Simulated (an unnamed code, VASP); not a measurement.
# Si4O: VASP beside the unnamed code

```
Si O
1.0
     0.00000    4.00275    0.00000
     2.00138    2.00138   -4.71675
    -6.00413    2.00138   -4.71675
Si O
8 2
Direct
  0.65734 0.01398 0.67133
  0.65734 0.51398 0.17133
  0.50000 0.50000 0.50000
  0.50000 0.00000 0.00000
  0.00000 0.25000 0.75000
  0.00000 0.75000 0.25000
  0.34266 0.48602 0.82867
  0.34266 0.98602 0.32867
  0.00000 0.50000 0.50000
  0.00000 0.00000 0.00000
```

Alike in both runs: task single point; functional PBE; k mesh 6 × 6 × 6; occupations gaussian, width 0.2 eV; no spin polarisation.

|  | VASP | unnamed code |
| --- | --- | --- |
| version | VASP 6.6.1 | unnamed code |
| potentials or method | VASP PAW PBE potentials, release 64 (Si, O) | scalar-relativistic, plane waves, PAW |
| plane-wave cutoff (eV) | 600 | 420 |
| valence electrons in the cell | 44 | 44 |

VASP gave:

```
gap on the k mesh at the Fermi level (eV)                     : none
pressure (GPa)                                                : 0.0
traceless stress, the component that is largest in VASP (GPa) : -0.09
rms of the force components (eV/Å)                            : 0.004
```

Question: Which values does the unnamed code return?

Answer: gap on the k mesh at the Fermi level (eV): none; pressure (GPa): 0.0; traceless stress, the component that is largest in VASP (GPa): 0.02; rms of the force components (eV/Å): 0.008.

Atom by atom the forces differ by 0.004 eV/Å (rms over components). A gap of «none» marks a metal or a gap that the smearing closes.

Time and hardware:

|  | VASP | unnamed code |
| --- | --- | --- |
| wall time | not given | 37 s |
| run on | 1 core | 1 thread |
| processor | AMD EPYC (Zen 5) | Intel Xeon at 2.5 GHz (Skylake/Cascade Lake) |
| launch command | `mpirun -np 1 vasp_std > vasp.out` | `dft run input.yaml --threads 1 --pin off --max-ram 2560MiB --backend cpu --events-out ev --progress --plain --runs-dir out` |

Each run was timed once on a host shared with other jobs, which can slow it. A time includes anything else that the run computed. The unnamed code was a development build.
